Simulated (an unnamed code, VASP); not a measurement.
K in VASP and in the unnamed code

```
CELL_PARAMETERS angstrom
8.51766 0.00000 0.00000
0.00000 8.53025 0.00000
0.00000 0.00000 10.64395
ATOMIC_POSITIONS crystal
K 0.25000 0.25000 0.30575
K 0.75000 0.25000 0.69425
K 0.75000 0.25000 0.30575
K 0.25000 0.25000 0.69425
K 0.00000 0.00000 0.00000
K 0.75000 0.75000 0.30575
K 0.25000 0.75000 0.69425
K 0.25000 0.75000 0.30575
K 0.75000 0.75000 0.69425
K 0.50000 0.50000 0.00000
```

Change from the starting cell: strain along c alone, the other axes held, atoms relaxed: -4.5 %.

Alike in both runs: functional PBEsol; k mesh 4 × 4 × 4; occupations gaussian, width 0.1 eV; no spin polarisation.

The unnamed code relaxed the structure, and its values are those at the end. VASP's run is a single point on that final structure, the one shown.

|  | VASP | unnamed code |
| --- | --- | --- |
| version | VASP 6.6.1 | unnamed code |
| potentials or method | VASP PAW PBE potentials, release 64 (K_sv) | scalar-relativistic, plane waves, PAW |
| plane-wave cutoff (eV) | 520 | 420 |
| valence electrons in the cell | 90 | 90 |

|  | VASP | unnamed code | unnamed code less VASP |
| --- | --- | --- | --- |
| gap on the k mesh at the Fermi level (eV) | none | none | - |
| pressure (GPa) | 0.1 | 0.1 | +0.01 |

VASP's potentials were made for PBE, not for PBEsol. A gap of «none» marks a metal or a gap that the smearing closes. With one functional, cell and mesh, what is left measures potentials, basis and numerics. The unnamed code's warnings: stress scf threshold loose.

Time and hardware:

- unnamed code: 169 s of wall time on 1 thread of an Arm Neoverse V2, started by `dft run input.yaml --threads 1 --pin off --max-ram 2560MiB --backend cpu --events-out ev --progress --plain --runs-dir out`.

Each time is that of a single run on a host shared with other jobs, which can slow it. The unnamed code's time covers its whole relaxation, of 3 steps. The unnamed code was a development build.
